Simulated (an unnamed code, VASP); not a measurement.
## One calculation of S, two programs

```xyz
6
Lattice="5.3612 3.0953 1.3949 -5.3612 3.0953 1.3949 0.0000 -6.1906 1.3949" Properties=species:S:1:pos:R:3 pbc="T T T"
S     0.5717   -4.4100    1.8385
S     3.5333    2.7001    1.8385
S    -4.1050    1.7099    1.8385
S    -0.5717    4.4100    2.3463
S    -3.5333   -2.7001    2.3463
S     4.1050   -1.7099    2.3463
```

Alike in both runs: task single point; functional r2SCAN; k mesh 6 × 6 × 6; no spin polarisation.

|  | VASP | unnamed code |
| --- | --- | --- |
| version | VASP 6.6.1 | unnamed code |
| potentials or method | VASP PAW PBE potentials, release 64 (S) | plane waves, PAW |
| plane-wave cutoff (eV) | 520 | 500 |
| occupations | gaussian, width 0.01 eV | fixed |
| valence electrons in the cell | 36 | 36 |

The unnamed code gave:

```
gap on the k mesh at the Fermi level (eV)                     : 2.17
pressure (GPa)                                                : 0.7
traceless stress, the component that is largest in VASP (GPa) : 0.13
rms of the force components (eV/Å)                            : 0.035
```

Question: Estimate VASP's values.

Answer: gap on the k mesh at the Fermi level (eV): 2.21; pressure (GPa): 0.2; traceless stress, the component that is largest in VASP (GPa): 0.37; rms of the force components (eV/Å): 0.111.

VASP's potentials were made for PBE, not for r2SCAN. Atom by atom the forces differ by 0.076 eV/Å (rms over components).

How long it took:

- unnamed code: 5.3 s of wall time on 4 threads of an Arm Neoverse V1, started by `dft run input.yaml --threads 4 --pin off --max-ram 4608MiB --backend cpu --events-out ev --progress --plain --runs-dir out`.

Each run was timed once on a host shared with other jobs, which can slow it. A run may also have computed things that aren't shown. The unnamed code was a development build. These times show the scale of the cost.
